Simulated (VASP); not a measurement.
# HC18O in VASP: a series of runs

Runs on HC18O. Level: PBEsol. Tasks: single point.

All numbers are computed with VASP 6.6.1; they aren't measurements. Logs are shortened: lines on timing, memory, paths and dates and some standing lists are left out, and cuts for length are marked.

## 1. The cell of the first run

The cell holds a slab with vacuum, 20 atoms: a = 7.398 Å, b = 7.398 Å, c = 11.000 Å, α = 90.00°, β = 90.00°, γ = 120.00°.

## 2. Single point, PBEsol, collinear spin, ferromagnetic start

INCAR

```
  PREC = Accurate
  ENCUT = 520
  EDIFF = 1E-6
  ISMEAR = 0
  SIGMA = 0.02
  LREAL = Auto
  LASPH = True
  NELM = 150
  ALGO = Normal
  ISIF = 2
  LWAVE = False
  LCHARG = True
  ISPIN = 2
  MAGMOM = 0 0 0 0 0 0 0 0 0 0 0 0 0 0 0 0 0 0 1 0
  LORBIT = 11
  GGA = PS
  LELF = True
  LVHAR = True
  NBANDS = 60
```

KPOINTS

```
regular mesh
0
Gamma
  2 2 1
```

POSCAR

```
HC18O
1.0
    7.3980000000      0.0000000000      0.0000000000
   -3.6990000000      6.4068560000      0.0000000000
    0.0000000000      0.0000000000     11.0000000000
C O H
18 1 1
Direct
   -0.0098358280     -0.0031941330      0.0801637056
    0.2121232837      0.1077709508      0.0805090236
   -0.0091944949      0.3304862724      0.0853674291
    0.2110099308      0.4389362941      0.0924666597
   -0.0089597882      0.6639477298      0.0852330455
    0.2109763010      0.7760017351      0.0924221551
    0.3230222245     -0.0040694330      0.0852413868
    0.5460537642      0.1085847176      0.0870401915
    0.3228952986      0.3305072099      0.0849759416
    0.5460125108      0.4409575284      0.0866528306
    0.3233015640      0.6636790390      0.1298255662
    0.5480444066      0.7759666761      0.0924811995
    0.6564950632     -0.0038211686      0.0853773315
    0.8790862711      0.1079014709      0.0807713711
    0.6568436506      0.3301346865      0.0864770830
    0.8783835493      0.4409214239      0.0870548925
    0.6564597262      0.6640702354      0.0849825522
    0.8792084589      0.7748551649      0.0805182123
    0.3169452137      0.6698076893      0.2640111686
    0.3895005938      0.5993536103      0.2947920540
```

Potentials or basis: VASP PAW PBE potentials, release 64 (C, O, H).

Started as:

```sh
$ cat potpaw_PBE.64/C/POTCAR potpaw_PBE.64/O/POTCAR potpaw_PBE.64/H/POTCAR > POTCAR
$ mpirun -np 1 vasp_std > vasp.out
```

OUTCAR:

```text
PREC = Accurate
   ENCUT = 520
   EDIFF = 1E-6
   ISMEAR = 0
   LREAL = Auto
   LASPH = True
   NELM = 150
   ISIF = 2
   ISPIN = 2
   LORBIT = 11
   GGA = PS

 ion  position               nearest neighbor table
   1  0.990  0.997  0.080-  18 1.42   2 1.42  14 1.42
   2  0.212  0.108  0.081-   1 1.42   9 1.43   7 1.43
   3  0.991  0.330  0.085-   4 1.41  14 1.43  16 1.43
   4  0.211  0.439  0.092-   3 1.41   9 1.41  11 1.50
   5  0.991  0.664  0.085-   6 1.41  18 1.43  16 1.43
   6  0.211  0.776  0.092-   7 1.41   5 1.41  11 1.50
   7  0.323  0.996  0.085-   6 1.41   2 1.43   8 1.43
   8  0.546  0.109  0.087-  15 1.42  13 1.43   7 1.43
   9  0.323  0.331  0.085-   4 1.41   2 1.43  10 1.43
  10  0.546  0.441  0.087-  15 1.42  17 1.43   9 1.43
  11  0.323  0.664  0.130-  19 1.48   6 1.50  12 1.50   4 1.50
  12  0.548  0.776  0.092-  13 1.41  17 1.41  11 1.50
  13  0.656  0.996  0.085-  12 1.41  14 1.43   8 1.43
  14  0.879  0.108  0.081-   1 1.42   3 1.43  13 1.43
  15  0.657  0.330  0.086-  16 1.42   8 1.42  10 1.42
  16  0.878  0.441  0.087-  15 1.42   3 1.43   5 1.43
  17  0.656  0.664  0.085-  12 1.41  18 1.43  10 1.43
  18  0.879  0.775  0.081-   1 1.42  17 1.43   5 1.43
  19  0.317  0.670  0.264-  20 0.98  11 1.48
  20  0.390  0.599  0.295-  19 0.98

  LATTYP: Found a hexagonal cell.
 ALAT       =     7.3980000000
 C/A-ratio  =     1.4868883482

  Lattice vectors:

 A1 = (   7.3980000000,   0.0000000000,   0.0000000000)
 A2 = (  -3.6990000000,   6.4068560000,   0.0000000000)
 A3 = (   0.0000000000,   0.0000000000,  11.0000000000)

Analysis of symmetry for initial positions (statically):
=====================================================================
 Subroutine PRICEL returns:
 Original cell was already a primitive cell.

 Routine SETGRP: Setting up the symmetry group for a
 hexagonal supercell.

 Subroutine GETGRP returns: Found  1 space group operations
 (whereof  1 operations were pure point group operations)
 out of a pool of 24 trial point group operations.

The static configuration has the point symmetry C_1 .

Analysis of symmetry for dynamics (positions and initial velocities):
=====================================================================
 Subroutine PRICEL returns:
 Original cell was already a primitive cell.

 Routine SETGRP: Setting up the symmetry group for a
 hexagonal supercell.

 Subroutine GETGRP returns: Found  1 space group operations
 (whereof  1 operations were pure point group operations)
 out of a pool of 24 trial point group operations.

The dynamic configuration has the point symmetry C_1 .

Analysis of structural, dynamic, and magnetic symmetry:
=====================================================================
 Subroutine PRICEL returns:
 Original cell was already a primitive cell.

 Routine SETGRP: Setting up the symmetry group for a
 hexagonal supercell.

 Subroutine GETGRP returns: Found  1 space group operations
 (whereof  1 operations were pure point group operations)
 out of a pool of 24 trial point group operations.

The overall configuration has the point symmetry C_1 .

 Subroutine INISYM returns: Found  1 space group operations
 (whereof  1 operations are pure point group operations),
 and found     1 'primitive' translations

----------------------------------------------------------------------------------------

                                     Primitive cell

  volume of cell :     521.3771

  direct lattice vectors                    reciprocal lattice vectors
     7.398000000  0.000000000  0.000000000     0.135171668  0.078041398  0.000000000
    -3.699000000  6.406856000  0.000000000     0.000000000  0.156082796  0.000000000
     0.000000000  0.000000000 11.000000000     0.000000000  0.000000000  0.090909091

  length of vectors
     7.398000000  7.398000054 11.000000000     0.156082797  0.156082796  0.090909091

  position of ions in fractional coordinates (direct lattice)
[... 77 lines left out ...]
   number of dos      NEDOS =    301   number of ions     NIONS =     20
   total plane-waves  NPLWV = 263424
   dimension x,y,z NGX =    56 NGY =   56 NGZ =   84
   dimension x,y,z NGXF=   112 NGYF=  112 NGZF=  168
   ions per type =              18   1   1
   NGX,Y,Z   is equivalent  to a cutoff of  12.58, 12.58, 12.70 a.u.
   NGXF,Y,Z  is equivalent  to a cutoff of  25.17, 25.17, 25.39 a.u.
 SYSTEM =  unknown system
   PREC   = accura    normal or accurate (medium, high low for compatibility)
   ISTART =      0    job   : 0-new  1-cont  2-samecut
   ICHARG =      2    charge: 1-file 2-atom 10-const
   ISPIN  =      2    spin polarized calculation?
   LNONCOLLINEAR =      F non collinear calculations
   LSORBIT =      F    spin-orbit coupling
   LASPH  =      T    aspherical Exc in radial PAW
   ENCUT  =  520.0 eV  38.22 Ry    6.18 a.u.  13.76 13.76 20.45*2*pi/ulx,y,z
   NELM   =    150;   NELMIN=  2; NELMDL= -5     # of ELM steps
   EDIFF  = 0.1E-05   stopping-criterion for ELM
   LREAL  =      T    real-space projection
   EDIFFG = 0.1E-04   stopping-criterion for IOM
   NSW    =      0    number of steps for IOM
   IBRION =     -1    ionic relax: 0-MD 1-quasi-New 2-CG
   NFREE  =      0    steps in history (QN), initial steepest desc. (CG)
   ISIF   =      2    stress and relaxation
   ISYM   =      2    0-nonsym 1-usesym 2-fastsym
   POTIM  = 0.5000    time-step for ionic-motion
   TEBEG  =    0.0;   TEEND  =   0.0 temperature during run
   PSTRESS=    0.0 pullay stress
   NELECT =      79.0000    total number of electrons
   NUPDOWN=      -1.0000    fix difference up-down
   EMIN   =  10.00;   EMAX   =-10.00  energy-range for DOS
   EFERMI =   0.00;   METHOD = LEGACY
   ISMEAR =     0;   SIGMA  =   0.02  broadening in eV -4-tet -1-fermi 0-gaus
   EFERMI_NEDOS =   21; number of points for ismear=-14 and -15
   IALGO  =     38    algorithm
   IMIX   =      4    mixing-type and parameters
     AMIX     =   0.40;   BMIX     =  1.00
     AMIX_MAG =   1.60;   BMIX_MAG =  1.00
  volume/ion in A,a.u.               =      26.07       175.92
  Fermi-wavevector in a.u.,A,eV,Ry     =   0.872770  1.649296 10.363934  0.761728
  Thomas-Fermi vector in A             =   1.992066
   LORBIT       =     11    0 simple, 1 ext, 2 COOP (PROOUT), +10 PAW based schemes
   GGA     = PS    functional components
   LHFCALC =     F    Hartree Fock is set to
   AEXX    =    0.0000 exact exchange contribution
   IVDW    =     0    specifies the selected vdW correction
   LEPSILON=     F    determine dielectric tensor
   LRPA    =     F    only Hartree local field effects (RPA)
 spin polarized calculation
 Gauss-broadening in eV      SIGMA  =   0.02
  energy-cutoff  :      520.00
  volume of cell :      521.38
 maximum number of plane-waves:     14099
 NGX is ok and might be reduce to    56

 number of electron      79.0000004 magnetization      -0.0000038

 number of electron      79.0000004 magnetization       0.0000020

 Free energy of the ion-electron system (eV)
  ---------------------------------------------------
  ext. energy  EPLUGINS =         0.00000000
  ---------------------------------------------------
  free energy    TOTEN  =      -182.24853574 eV

  energy without entropy =     -182.24853574  energy(sigma->0) =     -182.24853574

 E-fermi :  -1.8637     XC(G=0):  -4.2040

 val. band max:       -2.0249880625   @ k =   0.5000  -0.0000   0.0000
 cond. band min:      -1.6023402341   @ k =   0.0000   0.0000   0.0000
 fundamental gap:      0.4226478285
 Fermi energy:        -1.8637307378

 spin component 1

 k-point     1 :       0.0000    0.0000    0.0000
  band No.  band energies     occupation
      1     -22.8211      1.00000
      2     -20.8653      1.00000
      3     -18.5252      1.00000
      4     -18.5180      1.00000
      5     -18.5042      1.00000
      6     -18.4312      1.00000
[... 205 lines left out ...]
     50       4.4100      0.00000
     51       4.5333      0.00000
 Fermi energy:        -1.8637307378

 spin component 2

 k-point     1 :       0.0000    0.0000    0.0000
  band No.  band energies     occupation
      1     -22.8211      1.00000
      2     -20.8653      1.00000
      3     -18.5252      1.00000
      4     -18.5180      1.00000
      5     -18.5042      1.00000
      6     -18.4312      1.00000
[... 205 lines left out ...]
     50       4.4101      0.00000
     51       4.5335      0.00000
 [bands above 51 left out]

------------------------ aborting loop because EDIFF is reached ----------------------------------------

  FORCE on cell =-STRESS in cart. coord.  units (eV):
  Direction    XX          YY          ZZ          XY          YZ          ZX
  --------------------------------------------------------------------------------------
  -------------------------------------------------------------------------------------
  Total       -2.8589513     -2.7870951      0.1105167      0.0510879     -0.0254756      0.0515421
  in kB       -8.7854775     -8.5646651      0.3396146      0.1569917     -0.0782860      0.1583874
  external PRESSURE =      -5.6701760 kB  Pullay stress =       0.0000000 kB

 VOLUME and BASIS-vectors are now :
 -----------------------------------------------------------------------------
  energy-cutoff  :      520.00
  volume of cell :      521.38
      direct lattice vectors                 reciprocal lattice vectors
     7.398000000  0.000000000  0.000000000     0.135171668  0.078041398  0.000000000
    -3.699000000  6.406856000  0.000000000     0.000000000  0.156082796  0.000000000
     0.000000000  0.000000000 11.000000000     0.000000000  0.000000000  0.090909091

 POSITION                                       TOTAL-FORCE (eV/Angst)
 -----------------------------------------------------------------------------------
      3.63805      6.38639      0.88180         0.002713      0.002065     -0.008319
      1.17064      0.69047      0.88560        -0.004134      0.002950     -0.002796
      6.10751      2.11738      0.93904        -0.013858      0.000884      0.003678
     -0.06257      2.81220      1.01713         0.001993      0.025233     -0.000709
      4.87577      4.25382      0.93756        -0.007182     -0.004623      0.000065
     -1.30963      4.97173      1.01664         0.016480     -0.008504     -0.009575
[... 12 lines left out ...]
     -0.13286      4.29136      2.90412        -0.081121      0.050571      0.071995
      0.66452      3.83997      3.24271         0.093119     -0.053707      0.073213
 -----------------------------------------------------------------------------------
    total drift:                               -0.002183     -0.001157      0.003961

  FREE ENERGIE OF THE ION-ELECTRON SYSTEM (eV)
  ---------------------------------------------------
  free  energy   TOTEN  =      -182.2485357363 eV

  energy  without entropy=     -182.2485357363  energy(sigma->0) =     -182.24853574

 total charge

# of ion       s       p       d       tot
------------------------------------------
    1        0.858   1.789   0.000   2.647
    2        0.860   1.770   0.000   2.630
    3        0.860   1.774   0.000   2.634
    4        0.857   1.767   0.000   2.625
    5        0.860   1.773   0.000   2.633
    6        0.857   1.770   0.000   2.626
[... 12 lines left out ...]
   19        1.573   3.532   0.000   5.105
   20        0.619   0.117   0.000   0.736
--------------------------------------------------
tot         17.602  35.535   0.000  53.137

 magnetization (x)

# of ion       s       p       d       tot
------------------------------------------
    1       -0.000   0.000   0.000   0.000
    2       -0.000  -0.000   0.000  -0.000
    3       -0.000  -0.000   0.000  -0.000
    4       -0.000  -0.000   0.000  -0.000
    5       -0.000  -0.000   0.000  -0.000
    6       -0.000  -0.000   0.000  -0.000
[... 12 lines left out ...]
   19       -0.000   0.000   0.000  -0.000
   20        0.000   0.000   0.000   0.000
--------------------------------------------------
tot         -0.000  -0.000   0.000  -0.000
```

It took 17 min on 1 thread of Oxide Virtual Turin-like, shared host; peak memory 0.77 GiB.

What came out:

* Free energy: -182.2485 eV
* Largest force: 0.130 eV/Å
* Net moment: 0.00 μB per cell
* Valence electrons inside the program's atomic spheres: C 2.65, 2.63, 2.62, 2.64, 2.52 (each value once); O 5.11; H 0.74

Forces in eV/Å, atoms in the order of the input:
```
C    0.003  0.002 -0.008
C   -0.004  0.003 -0.003
C   -0.014  0.001  0.004
C    0.002  0.025 -0.001
C   -0.007 -0.005  0.000
C    0.016 -0.009 -0.010
C    0.007  0.002 -0.006
C    0.000 -0.001  0.001
C    0.008 -0.003  0.000
C    0.009 -0.003  0.000
C   -0.010  0.005 -0.106
C   -0.021 -0.011 -0.003
C   -0.002  0.007 -0.002
C   -0.001  0.002 -0.005
C   -0.001  0.004 -0.002
C    0.000 -0.005 -0.005
C    0.008 -0.005  0.000
C   -0.005 -0.007  0.000
O   -0.081  0.051  0.072
H    0.093 -0.054  0.073
```

Caveat: the k points lie up to 0.49 Å⁻¹ apart; there is no dipole correction, which matters where the two faces differ; the PAW data sets were made with another functional, which shifts forces and pressure a little.

## 3. Single point, PBEsol, collinear spin, ferromagnetic start

INCAR

```
SYSTEM = HC18O
ALGO = Normal ; EDIFF = 1E-6
ENCUT = 520 ; GGA = PS
ISIF = 2 ; ISMEAR = 0
ISPIN = 2 ; LASPH = .TRUE.
LCHARG = .FALSE. ; LORBIT = 11
LREAL = Auto ; LWAVE = .FALSE.
MAGMOM = 0 0 0 0 0 0 0 0 0 0 0 0 0 0 0 0 0 0 1 0 ; NBANDS = 60
NELM = 150 ; PREC = Accurate
SIGMA = 0.02
```

KPOINTS

```
k-points
0
G
  2 2 1
  0 0 0
```

POSCAR

```
HC18O
1.0
    7.3980000000      0.0000000000      0.0000000000
   -3.6990000000      6.4068560000      0.0000000000
    0.0000000000      0.0000000000     11.0000000000
C O H
18 1 1
Direct
    0.0054425457      0.0053484338      0.0852872697
    0.2244606321      0.1122076516      0.0794052798
    0.0049215924      0.3339770760      0.0776297843
    0.2234578823      0.4413043470      0.0829076277
    0.0060427490      0.6660377868      0.0852980678
    0.2231835627      0.7789693106      0.0857136429
    0.3361677222      0.0005737889      0.0825331188
    0.5584785571      0.1114596261      0.0816381041
    0.3346165579      0.3339697968      0.0776863612
    0.5585933426      0.4456669414      0.0803745838
    0.3362186961      0.6668068751      0.1163714654
    0.5613255858      0.7790452257      0.0855994563
    0.6699385776      0.0006286131      0.0824838316
    0.8933063921      0.1122382101      0.0793775220
    0.6704460788      0.3353421198      0.0809242150
    0.8926251118      0.4456631557      0.0804279966
    0.6655346565      0.6660626733      0.0852897108
    0.8920735926      0.7786320760      0.1102456263
    0.3478573850      0.6895853464      0.2413949761
   -0.1083949503      0.7779623360      0.2130477096
```

Potentials or basis: VASP PAW PBE potentials, release 64 (C, O, H).

Started as:

```sh
$ cat potpaw_PBE.64/C/POTCAR potpaw_PBE.64/O/POTCAR potpaw_PBE.64/H/POTCAR > POTCAR
$ mpirun -np 1 vasp_std > vasp.out
```

Run time: 18 min. Hardware: 1 thread of Oxide Virtual Turin-like, shared host; peak memory 0.77 GiB.

It converged, with:

```yaml
Free_energy: -179.2635 eV
Largest_force: 0.244 eV/Å
Net_moment: 0.50 μB per cell
Site_moments: C +0.00, +0.01, -0.01, +0.06, +0.04 (each value once); O +0.07; H +0.00 μB
Valence_electrons_inside_the_program's_atomic_spheres: C 2.63, 2.65, 2.64, 2.62, 2.59, 2.66 (each value once); O 4.96; H 0.62
```

Forces in eV/Å, atoms in the order of the input:
```
C   -0.004 -0.001 -0.002
C    0.002  0.006  0.000
C   -0.013  0.007 -0.001
C   -0.007  0.003  0.000
C   -0.026  0.001  0.005
C    0.032 -0.005  0.000
C   -0.002  0.016 -0.006
C    0.004  0.000  0.007
C    0.013  0.008 -0.012
C    0.000 -0.004  0.006
C   -0.006 -0.021 -0.243
C   -0.003 -0.018  0.011
C    0.004  0.009 -0.009
C   -0.010 -0.001 -0.009
C    0.003  0.004 -0.001
C   -0.001 -0.018 -0.006
C    0.015 -0.005 -0.012
C   -0.002  0.002 -0.016
O    0.000  0.024  0.243
H    0.002 -0.009  0.044
```

Levels at points of the mesh, in eV from the Fermi level:
Spin up:
```
           k point  band 38  band 39  band 40  band 41  band 42  band 43
(0.00, 0.00, 0.00)    -0.85    -0.51     0.12     0.55     2.02     2.94
(0.50, 0.00, 0.00)    -0.65    -0.58    -0.10     0.37     2.31     2.71
(0.00, 0.50, 0.00)    -0.72    -0.55    -0.44     0.77     2.51     2.56
(0.50, 0.50, 0.00)    -0.65    -0.58    -0.10     0.37     2.31     2.71
```
Spin down:
| k point | band 36 | band 37 | band 38 | band 39 | band 40 | band 41 | band 42 | band 43 |
| --- | --- | --- | --- | --- | --- | --- | --- | --- |
| (0.00, 0.00, 0.00) | -2.10 | -1.36 | -0.76 | -0.40 | 0.11 | 0.70 | 2.11 | 2.99 |
| (0.50, 0.00, 0.00) | -2.40 | -2.29 | -0.56 | -0.48 | 0.09 | 0.41 | 2.32 | 2.80 |
| (0.00, 0.50, 0.00) | -2.25 | -2.25 | -0.64 | -0.46 | -0.35 | 0.85 | 2.59 | 2.66 |
| (0.50, 0.50, 0.00) | -2.40 | -2.29 | -0.56 | -0.48 | 0.09 | 0.41 | 2.32 | 2.80 |

Caveat: the k points lie up to 0.49 Å⁻¹ apart; there is no dipole correction, which matters where the two faces differ; the PAW data sets were made with another functional, which shifts forces and pressure a little.
